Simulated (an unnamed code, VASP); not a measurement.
## One calculation of SiC5, two programs

INCAR

```
ALGO = Normal ; EDIFF = 1E-7
EDIFFG = -0.08 ; ENCUT = 1300
GGA = PE ; GGA_COMPAT = False
IBRION = 2 ; ISIF = 3
ISMEAR = 0 ; LASPH = True
LCHARG = False ; LREAL = False
LWAVE = False ; NELM = 120
NELMIN = 4 ; NSW = 36
PREC = Accurate ; SIGMA = 0.2
```

KPOINTS

```
k-points
0
Gamma
  4 4 3
```

The input POSCAR:

```
SiC5
1.0
    4.7252105200      0.0000000000      0.0000000000
   -2.3626052600      4.0921523500      0.0000000000
    0.0000000000      0.0000000000      7.0375475800
Si C
2 10
Direct
    0.0000000000      0.0000000000      0.7500000000
    0.0000000000      0.0000000000      0.2500000000
    0.6300000000      0.0000000000      0.7500000000
    0.3333333300      0.6666666700      0.7500000000
    0.6666666700      0.3333333300      0.7500000000
    0.0000000000      0.6300000000      0.7500000000
    0.3700000000      0.3700000000      0.7500000000
    0.6300000000      0.6300000000      0.2500000000
    0.6666666700      0.3333333300      0.2500000000
    0.3333333300      0.6666666700      0.2500000000
    0.0000000000      0.3700000000      0.2500000000
    0.3700000000      0.0000000000      0.2500000000
```

Input for the unnamed code:

```yaml
crystal:
  lattice:
    - [4.72521052, 0.0, 0.0]
    - [-2.36260526, 4.09215235, 0.0]
    - [0.0, 0.0, 7.03754758]
  atoms:
    - { symbol: Si, position: [0.0, 0.0, 0.75] }
    - { symbol: Si, position: [0.0, 0.0, 0.25] }
    - { symbol: C, position: [0.63, 0.0, 0.75] }
    - { symbol: C, position: [0.33333333, 0.66666667, 0.75] }
    - { symbol: C, position: [0.66666667, 0.33333333, 0.75] }
    - { symbol: C, position: [0.0, 0.63, 0.75] }
    - { symbol: C, position: [0.37, 0.37, 0.75] }
    - { symbol: C, position: [0.63, 0.63, 0.25] }
    - { symbol: C, position: [0.66666667, 0.33333333, 0.25] }
    - { symbol: C, position: [0.33333333, 0.66666667, 0.25] }
    - { symbol: C, position: [0.0, 0.37, 0.25] }
    - { symbol: C, position: [0.37, 0.0, 0.25] }
basis:
  ecutwfc: 420
kpoints:
  mp_grid: { grid: [4, 4, 3] }
hamiltonian:
  xc: pbe
scf:
  occupations: { method: gaussian, width: 0.2 }
  lower_state_search: "off"
output:
  forces: true
  stress: true
  eigenvalues: true
relax:
  adjacent_minimum: "off"
  f_tol: 0.08
  max_steps: 16
  cell: { stress_tol: 0.8 }
```

Alike in both runs: task relaxation of cell and atoms; functional PBE; k mesh 4 × 4 × 3; occupations gaussian, width 0.2 eV; no spin polarisation.

|  | VASP | unnamed code |
| --- | --- | --- |
| version | VASP 6.6.1 | unnamed code |
| potentials or method | VASP PAW PBE potentials, release 64 (Si, C_h) | scalar-relativistic, plane waves, PAW |
| plane-wave cutoff (eV) | 1300 | 420 |
| valence electrons in the cell | 48 | 48 |

|  | VASP | unnamed code | unnamed code less VASP |
| --- | --- | --- | --- |
| gap on the k mesh at the Fermi level, each at its own relaxed structure (eV) | none | none | - |
| relaxed volume (Å³/atom) | 11.00 | 11.22 | +0.220 |
| relaxed length of the cell vector where the two differ most in proportion (Å) | 7.047 | 7.181 | +0.1347 |

A gap of «none» marks a metal or a gap that the smearing closes.

The k mesh is coarse, so the values compare programs but aren't converged.

Time and hardware:

- unnamed code: 14 s of wall time on 1 thread of an Arm Neoverse V2, started by `dft run input.yaml --threads 1 --pin off --max-ram 2560MiB --backend cpu --events-out ev --progress --plain --runs-dir out`.

Each time is that of a single run on a host shared with other jobs, which can slow it. The unnamed code's time covers its whole relaxation, of 5 steps. The unnamed code was a development build.
